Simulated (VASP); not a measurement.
Set up this calculation in VASP 6.6.1, as the native input.

```
Task                   : relaxation of cell and atoms
Functional             : LDA
Potentials or basis    : VASP PAW LDA potentials, release 64 (Sn_d)
Cutoff                 : 500 eV
k mesh                 : 10 × 10 × 10
Occupations            : gaussian, width 0.1 eV
Spin                   : no spin polarisation
Dipole correction      : no
Further INCAR settings : ALGO = Normal; EDIFF = 1e-07; IBRION = 2; EDIFFG = -0.002; NSW = 100; ISIF = 3
```

The structure of Sn lies in POSCAR:

```
Sn
1.0
    0.0000000000      3.2445000000      3.2445000000
    3.2445000000      0.0000000000      3.2445000000
    3.2445000000      3.2445000000      0.0000000000
Sn
2
Direct
    0.0000000000      0.0000000000      0.0000000000
    0.2500000000      0.2500000000      0.2500000000
```

This isn't the form of Sn at room conditions, which is tetragonal (white tin).

The input as run:

INCAR

```
PREC     = Accurate       # precision mode
ENCUT    = 500            # plane-wave cutoff, eV
EDIFF    = 1E-7           # SCF threshold, eV
ISMEAR   = 0              # smearing method
SIGMA    = 0.1            # smearing width, eV
LREAL    = F              # projectors in reciprocal space
LASPH    = T              # aspherical terms in the spheres
NELM     = 120            # most SCF steps
ALGO     = Normal         # electronic algorithm
ISIF     = 3              # what is computed and relaxed
LWAVE    = F              # write WAVECAR
LCHARG   = F              # write CHGCAR
IBRION   = 2              # ionic algorithm
NSW      = 100            # ionic steps
EDIFFG   = -0.002         # ionic threshold
GGA_COMPAT= F            
NELMIN   = 4
```

KPOINTS

```
regular mesh
0
Gamma
  10 10 10
```

Potentials or basis: VASP PAW LDA potentials, release 64 (Sn_d).

Run with:

```console
$ cat potpaw_LDA.64/Sn_d/POTCAR > POTCAR
$ mpirun -np 1 vasp_std > vasp.out
```

Results of the run:

```
Relaxed volume                        : 33.92 Å³/atom
Relaxed cell                          : a = 4.578 Å, b = 4.578 Å, c = 4.578 Å, α = 60.00°, β = 60.00°, γ = 60.00°
Space group after relaxing (to 0.1 Å) : Fd-3m (No. 227)
Energy gained by relaxing             : 0.2 meV/atom
Ionic steps                           : 3
Pressure after relaxing               : 0.0 GPa
Band gap on the k mesh                : zero (bands 14 and 15 overlap by 0.17 eV)
```

Caveat: spin-orbit coupling is left out, which moves the levels of the heavy elements.

It took 100 s on 1 thread of Intel Xeon 8481C, on a shared host, peak memory 0.2 GiB.
